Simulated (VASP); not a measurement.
# TiS2 in VASP: single point with HSE06

Aim: the single point of TiS2 with HSE06.

Everything below comes from runs of VASP 6.6.1. Logs are shortened: lines on timing, memory, paths and dates and some standing lists are left out, and cuts for length are marked.

### Step 1. The cell of the first run

The cell holds a slab with vacuum, 3 atoms: a = 3.330 Å, b = 3.330 Å, c = 25.660 Å, α = 90.00°, β = 90.00°, γ = 120.00°.

### Step 2. Single point, HSE06

Input file POSCAR:

```
TiS2
1.0
    3.3300418772      0.0000000000      0.0000000000
   -1.6650209386      2.8839008613      0.0000000000
    0.0000000000      0.0000000000     25.6600000000
S Ti
2 1
Direct
    0.3333333333      0.6666666667      0.3052624079
    0.6666666667      0.3333333333      0.4179491782
    0.0000000000      0.0000000000      0.3615816079
```

Input file INCAR.step1:

```
PREC = Accurate
ENCUT = 400
EDIFF = 1E-5
ISMEAR = 0
SIGMA = 0.04
LREAL = F
LASPH = T
NELM = 120
ALGO = Normal
ISIF = 2
LWAVE = T
LCHARG = F
LDIPOL = T
IDIPOL = 3
DIPOL = 0.5 0.5 0.362
NBANDS = 19
GGA = PE
GGA_COMPAT = F
NELMDL = -8
```

Input file INCAR.step2:

```
PREC = Accurate
ENCUT = 400
EDIFF = 1E-6
ISMEAR = 0
SIGMA = 0.04
LREAL = F
LASPH = T
NELM = 120
ALGO = Normal
ISIF = 2
LWAVE = F
LCHARG = F
LDIPOL = T
IDIPOL = 3
DIPOL = 0.5 0.5 0.362
GGA = PE
LHFCALC = T
HFSCREEN = 0.2079
PRECFOCK = Normal
NBANDS = 19
ISTART = 1
GGA_COMPAT = F
```

Input file KPOINTS:

```
regular mesh
0
Gamma
  6 6 1
```

Potentials or basis: VASP PAW PBE potentials, release 64 (S, Ti_sv).

Run with:

```bash
$ cat potpaw_PBE.64/S/POTCAR potpaw_PBE.64/Ti_sv/POTCAR > POTCAR
$ cp INCAR.step1 INCAR
$ mpirun -np 1 vasp_std > vasp.out
$ cp INCAR.step2 INCAR
$ mpirun -np 1 vasp_std > vasp.out
```

OUTCAR:

```text
PREC = Accurate
   ENCUT = 400
   EDIFF = 1E-6
   ISMEAR = 0
   LREAL = F
   LASPH = T
   NELM = 120
   ISIF = 2
   GGA = PE
   LHFCALC = T
   HFSCREEN = 0.2079
   PRECFOCK = Normal
   ISTART = 1

 ion  position               nearest neighbor table
   1  0.333  0.667  0.305-   3 2.41   3 2.41   3 2.41
   2  0.667  0.333  0.418-   3 2.41   3 2.41   3 2.41
   3  0.000  0.000  0.362-   1 2.41   1 2.41   1 2.41   2 2.41   2 2.41   2 2.41

  LATTYP: Found a hexagonal cell.
 ALAT       =     3.3300418772
 C/A-ratio  =     7.7056088020

  Lattice vectors:

 A1 = (   3.3300418772,   0.0000000000,   0.0000000000)
 A2 = (  -1.6650209386,   2.8839008613,   0.0000000000)
 A3 = (   0.0000000000,   0.0000000000,  25.6600000000)

Analysis of symmetry for initial positions (statically):
=====================================================================
 Subroutine PRICEL returns:
 Original cell was already a primitive cell.

 Routine SETGRP: Setting up the symmetry group for a
 hexagonal supercell.

 Subroutine GETGRP returns: Found  6 space group operations
 (whereof  6 operations were pure point group operations)
 out of a pool of 24 trial point group operations.

The static configuration has the point symmetry C_3v.

Analysis of symmetry for dynamics (positions and initial velocities):
=====================================================================
 Subroutine PRICEL returns:
 Original cell was already a primitive cell.

 Routine SETGRP: Setting up the symmetry group for a
 hexagonal supercell.

 Subroutine GETGRP returns: Found  6 space group operations
 (whereof  6 operations were pure point group operations)
 out of a pool of 24 trial point group operations.

The dynamic configuration has the point symmetry C_3v.

 Subroutine INISYM returns: Found  6 space group operations
 (whereof  6 operations are pure point group operations),
 and found     1 'primitive' translations

----------------------------------------------------------------------------------------

                                     Primitive cell

  volume of cell :     246.4261

  direct lattice vectors                    reciprocal lattice vectors
     3.330041877  0.000000000  0.000000000     0.300296524  0.173376279  0.000000000
    -1.665020939  2.883900861  0.000000000     0.000000000  0.346752558  0.000000000
     0.000000000  0.000000000 25.660000000     0.000000000  0.000000000  0.038971161

  length of vectors
     3.330041877  3.330041877 25.660000000     0.346752558  0.346752558  0.038971161

  position of ions in fractional coordinates (direct lattice)
     0.333333333  0.666666667  0.305262408
     0.666666667  0.333333333  0.417949178
     0.000000000  0.000000000  0.361581608

  ion indices of the primitive-cell ions
   primitive index   ion index
                 1           1
                 2           2
                 3           3

----------------------------------------------------------------------------------------

 KPOINTS: regular mesh

Automatic generation of k-mesh.
 Grid dimensions read from file:
 generate k-points for:    6    6    1

 Generating k-lattice:

  Cartesian coordinates                     Fractional coordinates (reciprocal lattice)
     0.050049421  0.028896046  0.000000000     0.166666667  0.000000000  0.000000000
     0.000000000  0.057792093  0.000000000     0.000000000  0.166666667  0.000000000
     0.000000000  0.000000000  0.038971161     0.000000000  0.000000000  1.000000000

  Length of vectors
     0.057792093  0.057792093  0.038971161

  Shift w.r.t. Gamma in fractional coordinates (k-lattice)
     0.000000000  0.000000000  0.000000000

 Subroutine IBZKPT returns following result:
 ===========================================

 Found      7 irreducible k-points:

 Following reciprocal coordinates:
            Coordinates               Weight
  0.000000  0.000000  0.000000      1.000000
  0.166667  0.000000  0.000000      6.000000
  0.333333  0.000000  0.000000      6.000000
  0.500000  0.000000  0.000000      3.000000
  0.166667  0.166667  0.000000      6.000000
  0.333333  0.166667  0.000000     12.000000
  0.333333  0.333333  0.000000      2.000000
   k-points           NKPTS =      7   k-points in BZ     NKDIM =     36   number of bands    NBANDS=     19
   number of dos      NEDOS =    301   number of ions     NIONS =      3
   total plane-waves  NPLWV =  96768
   dimension x,y,z NGX =    24 NGY =   24 NGZ =  168
   dimension x,y,z NGXF=    48 NGYF=   48 NGZF=  336
   ions per type =               2   1
   NGX,Y,Z   is equivalent  to a cutoff of  11.98, 11.98, 10.88 a.u.
   NGXF,Y,Z  is equivalent  to a cutoff of  23.96, 23.96, 21.77 a.u.
 SYSTEM =  unknown system
   PREC   = accura    normal or accurate (medium, high low for compatibility)
   ISTART =      1    job   : 0-new  1-cont  2-samecut
   ICHARG =      0    charge: 1-file 2-atom 10-const
   ISPIN  =      1    spin polarized calculation?
   LNONCOLLINEAR =      F non collinear calculations
   LSORBIT =      F    spin-orbit coupling
   LASPH  =      T    aspherical Exc in radial PAW
   ENCUT  =  400.0 eV  29.40 Ry    5.42 a.u.   5.43  5.43 41.84*2*pi/ulx,y,z
   NELM   =    120;   NELMIN=  2; NELMDL=  0     # of ELM steps
   EDIFF  = 0.1E-05   stopping-criterion for ELM
   LREAL  =      F    real-space projection
   EDIFFG = 0.1E-04   stopping-criterion for IOM
   NSW    =      0    number of steps for IOM
   IBRION =     -1    ionic relax: 0-MD 1-quasi-New 2-CG
   NFREE  =      0    steps in history (QN), initial steepest desc. (CG)
   ISIF   =      2    stress and relaxation
   ISYM   =      3    0-nonsym 1-usesym 2-fastsym
   POTIM  = 0.5000    time-step for ionic-motion
   TEBEG  =    0.0;   TEEND  =   0.0 temperature during run
   PSTRESS=    0.0 pullay stress
   NELECT =      24.0000    total number of electrons
   NUPDOWN=      -1.0000    fix difference up-down
   EMIN   =  10.00;   EMAX   =-10.00  energy-range for DOS
   EFERMI =   0.00;   METHOD = LEGACY
   ISMEAR =     0;   SIGMA  =   0.04  broadening in eV -4-tet -1-fermi 0-gaus
   EFERMI_NEDOS =   21; number of points for ismear=-14 and -15
   IALGO  =     38    algorithm
   IMIX   =      1    mixing-type and parameters
     AMIX     =   0.40;   BMIX     =  1.00
     AMIX_MAG =   1.60;   BMIX_MAG =  1.00
  volume/ion in A,a.u.               =      82.14       554.32
  Fermi-wavevector in a.u.,A,eV,Ry     =   0.753210  1.423361  7.718939  0.567326
  Thomas-Fermi vector in A             =   1.850598
   LORBIT       =      0    0 simple, 1 ext, 2 COOP (PROOUT), +10 PAW based schemes
   GGA     = PE    functional components
   LHFCALC =     T    Hartree Fock is set to
   PRECFOCK=normal    Normal, Fast or Accurate (Low or Medium for compatibility)
   ENCUT4O =  -1.0   cutoff for four orbital integrals eV
   NKREDX  =     1    reduce k-point grid by
   NKREDY  =     1    reduce k-point grid by
   NKREDZ  =     1    reduce k-point grid by
   AEXX    =    0.2500 exact exchange contribution
   HFSCREEN=    0.2079 screening length (either q_TF or 0.3 A-1)
   HFSCREENC=   0.2079 screening length for correlation (either q_TF or 0.3 A-1)
   ENCUTFOCK=  -1.0 apply spherical cutoff to Coloumb kernel
   IVDW    =     0    specifies the selected vdW correction
   LEPSILON=     F    determine dielectric tensor
   LRPA    =     F    only Hartree local field effects (RPA)
 non-spin polarized calculation
 Gauss-broadening in eV      SIGMA  =   0.04
  energy-cutoff  :      400.00
  volume of cell :      246.43
 maximum number of plane-waves:      4547
 NGX is ok and might be reduce to    24
  NGX = 18; NGY = 18; NGZ =140

 number of electron      24.0000001 magnetization

 dipolmoment           0.000000      0.000000      0.000200 electrons x Angstroem

 Free energy of the ion-electron system (eV)
  ---------------------------------------------------
  ext. energy  EPLUGINS =         0.00000000
  ---------------------------------------------------
  free energy    TOTEN  =       -24.18186400 eV

  energy without entropy =      -24.18186400  energy(sigma->0) =      -24.18186400

 E-fermi :  -3.1038     XC(G=0):  -2.2290

 val. band max:       -3.3191892209   @ k =   0.0000   0.0000   0.0000
 cond. band min:      -2.9238061525   @ k =   0.5000   0.0000   0.0000
 fundamental gap:      0.3953830683
 Fermi energy:        -3.1037517300

 k-point     1 :       0.0000    0.0000    0.0000
  band No.  band energies     occupation
      1     -66.0176      2.00000
      2     -40.6125      2.00000
      3     -40.5309      2.00000
      4     -40.5309      2.00000
      5     -18.8270      2.00000
      6     -17.4675      2.00000
      7      -8.9742      2.00000
      8      -6.6446      2.00000
      9      -6.6446      2.00000
     10      -5.3496      2.00000
     11      -3.3192      2.00000
     12      -3.3192      2.00000
     13      -2.2943      0.00000
     14      -2.2943      0.00000
     15      -1.6408      0.00000
     16       1.0384      0.00000
     17       1.0384      0.00000
     18       2.3177      0.00000
     19       2.4624      0.00000

 k-point     2 :       0.1667    0.0000    0.0000
  band No.  band energies     occupation
      1     -66.0130      2.00000
      2     -40.6039      2.00000
      3     -40.5778      2.00000
      4     -40.5418      2.00000
      5     -18.4487      2.00000
      6     -17.3311      2.00000
      7      -8.5448      2.00000
      8      -7.5644      2.00000
      9      -6.5543      2.00000
     10      -5.4985      2.00000
     11      -4.8026      2.00000
     12      -4.3183      2.00000
     13      -2.2146      0.00000
     14      -1.3325      0.00000
     15      -1.0685      0.00000
     16       0.1868      0.00000
     17       0.7927      0.00000
     18       2.8525      0.00000
     19       2.9796      0.00000

 k-point     3 :       0.3333    0.0000    0.0000
  band No.  band energies     occupation
      1     -66.0038      2.00000
      2     -40.6707      2.00000
      3     -40.5865      2.00000
      4     -40.5634      2.00000
      5     -17.5573      2.00000
      6     -17.0224      2.00000
      7      -8.6350      2.00000
      8      -8.0911      2.00000
      9      -7.3753      2.00000
     10      -6.5833      2.00000
     11      -5.3794      2.00000
     12      -4.9578      2.00000
     13      -2.6982      0.00000
     14      -0.9069      0.00000
     15      -0.5419      0.00000
     16       0.7377      0.00000
     17       0.8840      0.00000
     18       3.7660      0.00000
     19       4.3452      0.00000

 k-point     4 :       0.5000    0.0000    0.0000
  band No.  band energies     occupation
      1     -65.9991      2.00000
      2     -40.7165      2.00000
      3     -40.5778      2.00000
      4     -40.5740      2.00000
      5     -17.0750      2.00000
      6     -16.7630      2.00000
      7      -9.6610      2.00000
      8      -8.3756      2.00000
      9      -6.9770      2.00000
     10      -6.7183      2.00000
     11      -5.8892      2.00000
     12      -5.0172      2.00000
     13      -2.9238      0.00000
     14      -0.8915      0.00000
     15      -0.3188      0.00000
     16       1.0625      0.00000
     17       1.5551      0.00000
     18       3.4996      0.00000
     19       3.9747      0.00000

 k-point     5 :       0.1667    0.1667    0.0000
  band No.  band energies     occupation
      1     -66.0061      2.00000
      2     -40.6387      2.00000
      3     -40.5911      2.00000
      4     -40.5668      2.00000
      5     -17.8001      2.00000
      6     -17.1116      2.00000
      7      -8.1696      2.00000
      8      -7.8924      2.00000
      9      -7.3408      2.00000
     10      -6.3286      2.00000
     11      -5.8642      2.00000
     12      -4.9101      2.00000
     13      -1.8714      0.00000
     14      -1.3752      0.00000
     15      -0.5258      0.00000
     16       0.0644      0.00000
     17       0.7404      0.00000
     18       3.7841      0.00000
     19       3.8857      0.00000

 k-point     6 :       0.3333    0.1667    0.0000
  band No.  band energies     occupation
      1     -65.9993      2.00000
      2     -40.6926      2.00000
      3     -40.5983      2.00000
      4     -40.5781      2.00000
      5     -17.0346      2.00000
      6     -16.8316      2.00000
      7      -9.0480      2.00000
      8      -8.3604      2.00000
      9      -7.0082      2.00000
     10      -6.8430      2.00000
     11      -6.3657      2.00000
     12      -5.8109      2.00000
     13      -1.9417      0.00000
     14      -0.9571      0.00000
     15      -0.5438      0.00000
     16       0.3052      0.00000
     17       1.3330      0.00000
     18       4.3893      0.00000
     19       5.0381      0.00000

 k-point     7 :       0.3333    0.3333    0.0000
  band No.  band energies     occupation
      1     -65.9969      2.00000
      2     -40.6596      2.00000
      3     -40.6596      2.00000
      4     -40.5743      2.00000
      5     -16.7438      2.00000
      6     -16.7389      2.00000
      7      -8.4178      2.00000
      8      -8.4132      2.00000
      9      -8.2547      2.00000
     10      -6.7565      2.00000
     11      -6.4737      2.00000
     12      -6.4723      2.00000
     13      -1.2101      0.00000
     14      -0.8530      0.00000
     15      -0.8524      0.00000
     16       0.5772      0.00000
     17       0.5776      0.00000
     18       5.0276      0.00000
     19       5.7592      0.00000

------------------------ aborting loop because EDIFF is reached ----------------------------------------

 vacuum level on the upper side and lower side of the slab       (xc-potential included)         0.003        -0.001

  FORCE on cell =-STRESS in cart. coord.  units (eV):
  Direction    XX          YY          ZZ          XY          YZ          ZX
  --------------------------------------------------------------------------------------
  -------------------------------------------------------------------------------------
  Total        1.3412336      1.3412336     -0.9467928      0.0000000     -0.0000000      0.0000000
  in kB        8.7202380      8.7202380     -6.1557201      0.0000000     -0.0000000      0.0000000
  external PRESSURE =       3.7615853 kB  Pullay stress =       0.0000000 kB

 VOLUME and BASIS-vectors are now :
 -----------------------------------------------------------------------------
  energy-cutoff  :      400.00
  volume of cell :      246.43
      direct lattice vectors                 reciprocal lattice vectors
     3.330041877  0.000000000  0.000000000     0.300296524  0.173376279  0.000000000
    -1.665020939  2.883900861  0.000000000     0.000000000  0.346752558  0.000000000
     0.000000000  0.000000000 25.660000000     0.000000000  0.000000000  0.038971161

 POSITION                                       TOTAL-FORCE (eV/Angst)
 -----------------------------------------------------------------------------------
     -0.00000      1.92260      7.83303        -0.000000      0.000000      0.270935
      1.66502      0.96130     10.72458         0.000000     -0.000000     -0.283072
      0.00000      0.00000      9.27818        -0.000000     -0.000000      0.012137
 -----------------------------------------------------------------------------------
    total drift:                               -0.000000      0.000000      0.000048

  FREE ENERGIE OF THE ION-ELECTRON SYSTEM (eV)
  ---------------------------------------------------
  free  energy   TOTEN  =       -24.1818640030 eV

  energy  without entropy=      -24.1818640030  energy(sigma->0) =      -24.18186400

 vacuum level on the upper side and lower side of the slab         2.596         2.592
```

Wall time 34 min (1 thread of AMD EPYC 7R43 (Zen 3), shared host); peak memory 0.38 GiB.

What came out:

```yaml
Free_energy: -24.1819 eV
Largest_force: 0.283 eV/Å
Band_gap_on_the_k_mesh: 0.40 eV (least direct gap 1.02 eV)
```

Forces on the atoms (eV/Å):
```
S    0.000  0.000  0.271
S    0.000  0.000 -0.283
Ti   0.000  0.000  0.012
```

Levels at points of the mesh, in eV from the valence-band top:
```csv
k point,band 10,band 11,band 12,band 13,band 14,band 15
"(0.00, 0.00, 0.00)",-2.03,0.00,0.00,1.02,1.02,1.68
"(0.50, 0.00, 0.00)",-3.40,-2.57,-1.70,0.40,2.43,3.00
```

Caveat: the PAW data sets were made with another functional, which shifts forces and pressure a little.
